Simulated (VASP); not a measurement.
Here is a VASP 6.6.1 calculation.

POSCAR

```
LiNbO3
1.0
    2.5689000000      1.4831551065      4.4995666667
   -2.5689000000      1.4831551065      4.4995666667
    0.0000000000     -2.9663102130      4.4995666667
Li Nb O
2 2 6
Direct
    0.2500000000      0.2500000000      0.2500000000
    0.7500000000      0.7500000000      0.7500000000
    0.0000000000      0.0000000000      0.0000000000
    0.5000000000      0.5000000000      0.5000000000
    0.1243500000      0.3756500000      0.7500000000
    0.7500000000      0.1243500000      0.3756500000
    0.3756500000      0.7500000000      0.1243500000
    0.2500000000      0.8756500000      0.6243500000
    0.8756500000      0.6243500000      0.2500000000
    0.6243500000      0.2500000000      0.8756500000
```

File INCAR.step1:

```
SYSTEM = LiNbO3
PREC = Accurate
ENCUT = 600
ISMEAR = 0
SIGMA = 0.02
LREAL = .False.
LASPH = .True.
NELM = 80
GGA = PE
ALGO = Normal
EDIFF = 1E-4
LWAVE = .True.
LCHARG = .False.
```

The input INCAR.step2:

```
SYSTEM = LiNbO3
PREC = Accurate
ENCUT = 600
EDIFF = 1E-6
ISMEAR = 0
SIGMA = 0.02
LREAL = .False.
LASPH = .True.
NELM = 80
ALGO = Normal
ISIF = 3
LWAVE = .False.
LCHARG = .False.
METAGGA = R2SCAN
LMIXTAU = .True.
IBRION = 2
NSW = 100
EDIFFG = -0.005
ISTART = 1
```

Contents of KPOINTS:

```
regular mesh
0
Gamma
  6 6 6
  0 0 0
```

Potentials or basis: VASP PAW PBE potentials, release 64 (Li_sv, Nb_sv, O).

Command:

```console
$ cat potpaw_PBE.64/Li_sv/POTCAR potpaw_PBE.64/Nb_sv/POTCAR potpaw_PBE.64/O/POTCAR > POTCAR
$ cp INCAR.step1 INCAR
$ mpirun -np 1 vasp_std > vasp.out
$ cp INCAR.step2 INCAR
$ mpirun -np 1 vasp_std > vasp.out
```

(1) Estimate the band gap on the k mesh.

(2) What does it give for the relaxed volume?

(3) Estimate the relaxed cell.

(4) Predict the space group after relaxing (to 0.1 Å).

Results:

(1) 2.97 eV (least direct gap 3.08 eV).

(2) 10.60 Å³/atom.

(3) a = 5.452 Å, b = 5.452 Å, c = 5.452 Å, α = 56.76°, β = 56.76°, γ = 56.76°.

(4) R-3c (No. 167).

Caveat: the cutoff is under 1.25 times the usual one of these potentials, so pressure, stress and relaxed cells hold a basis-set (Pulay) error; the PAW data sets were made with another functional, which shifts forces and pressure a little.

The r2SCAN cell relaxation behind this (10 atoms in its input) took 53 min (wall time) on one MPI rank of Intel Xeon 6975P-C (Granite Rapids). The host was shared with other jobs.
